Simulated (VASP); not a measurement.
**Ga: single point with PBE**

Ga:

```
Ga
1.0
     2.99140    0.00000    0.00000
    -1.49570    2.59063    0.00000
     0.00000    0.00000    4.91680
Ga
2
Direct
  0.33333 0.66667 0.75000
  0.66667 0.33333 0.25000
```

This isn't the form of Ga at room conditions, which is orthorhombic.

```json
{"Program": "VASP 6.6.1", "Task": "single point", "Functional": "PBE", "Potentials or basis": "VASP PAW PBE potentials, release 64 (Ga_d)", "Cutoff": "500 eV", "k mesh": "16 × 16 × 8", "Occupations": "gaussian, width 0.05 eV", "Spin": "no spin polarisation", "Dipole correction": "no", "Further INCAR settings": "ALGO = Normal; EDIFF = 1e-06; NBANDS = 20"}
```

```yaml
Pressure: 0.1 GPa
Band_gap_on_the_k_mesh: zero (bands 13 and 14 overlap by 7.35 eV)
```

Levels at points of the mesh, in eV from the Fermi level:
```tsv
k point	band 9	band 10	band 11	band 12	band 13	band 14	band 15	band 16	band 17	band 18
(0.00, 0.00, 0.00)	-14.66	-14.66	-10.95	-5.00	-3.92	9.73	9.73	11.65	11.65	12.15
(0.50, 0.00, 0.00)	-14.64	-14.63	-5.53	-4.75	0.34	0.58	1.08	3.16	5.00	8.48
(0.00, 0.00, 0.50)	-14.70	-14.70	-9.35	-9.35	3.48	3.48	10.88	10.88	10.88	10.88
(0.50, 0.00, 0.50)	-14.63	-14.63	-4.02	-4.02	-3.06	-3.06	6.65	6.65	7.28	7.28
```

Run time: 49 s on 1 thread of Intel Xeon 8481C, with other jobs on the host, peak memory 0.21 GiB.
